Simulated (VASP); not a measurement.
Input of a VASP 6.6.1 run:

The input INCAR:

```
SYSTEM = ZnF2
PREC = Accurate
ENCUT = 520
EDIFF = 1E-6
ISMEAR = 0
SIGMA = 0.05
LREAL = .False.
LASPH = .True.
NELM = 100
ALGO = Fast
ISIF = 2
LWAVE = .False.
LCHARG = .False.
GGA = PS
NBANDS = 35
```

KPOINTS

```
regular mesh
0
Gamma
  6 6 8
  0 0 0
```

Contents of POSCAR:

```
ZnF2
1.0
    4.7172008241      0.0000000000      0.0000000000
    0.0000000000      4.7172008241      0.0000000000
    0.0000000000      0.0000000000      3.1285986221
Zn F
2 4
Direct
   -0.0164218187      0.0315639298      0.0347649172
    0.4835781813      0.5315639298      0.5347649172
    0.3120445000      0.2880516257     -0.0173824586
    0.2043773188      0.7880516257      0.4826175414
    0.7043773188      0.6803844445     -0.0173824586
    0.8120445000      0.1803844445      0.4826175414
```

Potentials or basis: VASP PAW PBE potentials, release 64 (Zn, F).

Run with:

```bash
$ cat potpaw_PBE.64/Zn/POTCAR potpaw_PBE.64/F/POTCAR > POTCAR
$ mpirun -np 1 vasp_std > vasp.out
```

Task: Estimate the band gap on the k mesh.

Result: 3.46 eV (least direct gap 3.48 eV).

Task: Estimate the pressure.

Result: 7.1 GPa.

Stress tensor (GPa, compression positive):
```
 7.83 -4.56 -1.65
-4.56  4.97  2.68
-1.65  2.68  8.58
```

Caveat: the cell differs from its parent crystal (all Zn atoms moved 0.3 Å in one direction); the cell stands under pressure; the PAW data sets were made with another functional, which shifts forces and pressure a little. A k mesh can miss the band edges.

Time and hardware: the PBEsol single point behind this (6 atoms in its input) took 3.7 min of wall time on one MPI rank of Intel Xeon Platinum 8488C (Sapphire Rapids). The host was shared with other jobs.
